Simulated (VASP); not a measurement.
Write the native input for VASP 6.6.1 that does the following.

```yaml
Task: single point
Functional: PBE
Potentials_or_basis: VASP PAW PBE potentials, release 64 (Gd)
Cutoff: 520 eV
k_mesh: 11 × 11 × 11
Occupations: fermi-dirac, width 0.05 eV
Spin: collinear spin, ferromagnetic start
Starting_moments: "[4.51] μB"
Fixed_moment: 4.51 μB
Dipole_correction: no
Further_INCAR_settings: ALGO = Normal; EDIFF = 1e-07; NBANDS = 19
```

The structure of Gd lies in POSCAR:

```
Gd
1.0
    0.0000000000      2.5858190855      2.5858190855
    2.5858190855      0.0000000000      2.5858190855
    2.5858190855      2.5858190855      0.0000000000
Gd
1
Direct
    0.0000000000      0.0000000000      0.0000000000
```

This isn't the form of Gd at room conditions, which is hcp.

The input as run:

INCAR

```
PREC = Accurate
ENCUT = 520
EDIFF = 1E-7
ISMEAR = -1
SIGMA = 0.05
LREAL = F
LASPH = T
NELM = 150
ALGO = Normal
ISIF = 2
LWAVE = F
LCHARG = T
ISPIN = 2
MAGMOM = 4.51
LORBIT = 11
NUPDOWN = 4.51
LMAXMIX = 6
GGA = PE
LELF = T
LVHAR = T
NBANDS = 19
```

KPOINTS

```
regular mesh
0
Gamma
  11 11 11
```

Potentials or basis: VASP PAW PBE potentials, release 64 (Gd).

Run with:

```sh
$ cat potpaw_PBE.64/Gd/POTCAR > POTCAR
$ mpirun -np 1 vasp_std > vasp.out
```

Results of the run:

```yaml
Pressure: 3.8 GPa
Net_moment: 4.51 μB per cell
Site_moments: Gd +5.95 μB
Valence_electrons_inside_the_program's_atomic_spheres: Gd 15.28
```

Caveat: the cell stands under pressure; the total moment is fixed, so each spin has its own Fermi level and the state may be an excited one.

Wall time 93 s on 1 thread of AMD EPYC 9R45 96-Core Processor (Zen 5), with other jobs on the host, peak memory 0.19 GiB.
